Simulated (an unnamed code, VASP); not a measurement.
# Cd3TeO2 in VASP and in the unnamed code

INCAR

```
SYSTEM = Cd3TeO2
PREC     = Accurate       ! precision mode
ENCUT    = 600            ! plane-wave cutoff, eV
EDIFF    = 1E-6           ! SCF threshold, eV
ISMEAR   = 0              ! smearing method
SIGMA    = 0.1            ! smearing width, eV
LREAL    = .False.        ! projectors in reciprocal space
LASPH    = .True.         ! aspherical terms in the spheres
NELM     = 80             ! most SCF steps
ALGO     = Normal         ! electronic algorithm
ISIF     = 3              ! what is computed and relaxed
LWAVE    = .False.        ! write WAVECAR
LCHARG   = .False.        ! write CHGCAR
GGA      = PE             ! functional
IBRION   = 2              ! ionic algorithm
NSW      = 100            ! ionic steps
EDIFFG   = -0.01          ! ionic threshold
```

The input KPOINTS:

```
Automatic mesh
0
Gamma
  6 6 6
  0 0 0
```

The input POSCAR:

```
Cd3TeO2
1.0
    6.1299428461      0.0000000000      0.0000000000
    0.0000000000      6.1299428461      0.0000000000
    0.0000000000      0.0000000000      6.1299428461
Cd Te O
6 2 4
Direct
    0.0000000000      0.5000000000      0.5000000000
    0.5000000000      0.0000000000      0.5000000000
    0.5000000000      0.5000000000      0.0000000000
    0.0000000000      0.5000000000      0.0000000000
    0.5000000000      0.0000000000      0.0000000000
    0.0000000000      0.0000000000      0.5000000000
    0.0000000000      0.0000000000      0.0000000000
    0.5000000000      0.5000000000      0.5000000000
    0.2500000000      0.2500000000      0.2500000000
    0.7500000000      0.7500000000      0.2500000000
    0.7500000000      0.2500000000      0.7500000000
    0.2500000000      0.7500000000      0.7500000000
```

Input for the unnamed code:

```yaml
crystal:
  lattice:
    - [6.1299428461, 0.0, 0.0]
    - [0.0, 6.1299428461, 0.0]
    - [0.0, 0.0, 6.1299428461]
  atoms:
    - { symbol: Cd, position: [0.0, 0.5, 0.5] }
    - { symbol: Cd, position: [0.5, 0.0, 0.5] }
    - { symbol: Cd, position: [0.5, 0.5, 0.0] }
    - { symbol: Cd, position: [0.0, 0.5, 0.0] }
    - { symbol: Cd, position: [0.5, 0.0, 0.0] }
    - { symbol: Cd, position: [0.0, 0.0, 0.5] }
    - { symbol: Te, position: [0.0, 0.0, 0.0] }
    - { symbol: Te, position: [0.5, 0.5, 0.5] }
    - { symbol: O, position: [0.25, 0.25, 0.25] }
    - { symbol: O, position: [0.75, 0.75, 0.25] }
    - { symbol: O, position: [0.75, 0.25, 0.75] }
    - { symbol: O, position: [0.25, 0.75, 0.75] }
basis:
  ecutwfc: 420
kpoints:
  mp_grid: { grid: [6, 6, 6] }
hamiltonian:
  xc: pbe
scf:
  occupations: { method: gaussian, width: 0.1 }
output:
  forces: true
  stress: true
  eigenvalues: true
  write_density: true
  write_potential: true
  elf: true
  volumetric_format: npy
relax:
  adjacent_minimum: "off"
  f_tol: 0.01
  max_steps: 80
  cell: { stress_tol: 0.05 }
```

Alike in both runs: task relaxation of cell and atoms; functional PBE; k mesh 6 × 6 × 6; occupations gaussian, width 0.1 eV; no spin polarisation.

|  | VASP | unnamed code |
| --- | --- | --- |
| version | VASP 6.6.1 | unnamed code |
| potentials or method | VASP PAW PBE potentials, release 64 (Cd, Te, O) | scalar-relativistic, plane waves, PAW |
| plane-wave cutoff (eV) | 600 | 420 |
| valence electrons in the cell | 108 | 176 |

```tsv
	VASP	unnamed code	unnamed code less VASP
gap on the k mesh at the Fermi level, each at its own relaxed structure (eV)	none	none	-
relaxed volume (Å³/atom)	19.26	19.19	-0.064
relaxed length of the cell vector where the two differ most in proportion (Å)	6.137	6.130	-0.0068
```

A gap of «none» marks a metal or a gap that the smearing closes. VASP's potentials hold 108 valence electrons a cell and the unnamed code's 176, so a difference there can come from the potentials and not from the codes.

Neither program's run includes spin-orbit coupling.

Time and hardware:

|  | VASP | unnamed code |
| --- | --- | --- |
| wall time | not given | 33 s |
| run on | 1 core | 1 thread |
| processor | Intel Xeon 8259CL | AMD EPYC 9R45 (Zen 5) |
| launch command | `mpirun -np 1 vasp_std > vasp.out` | `dft run input.yaml --threads 1 --pin off --max-ram 2560MiB --backend cpu --events-out ev --progress --plain --runs-dir out` |

Each run was timed once on a shared host, so it is rough. The unnamed code's time covers its whole relaxation, of 2 steps. The unnamed code was a development build.
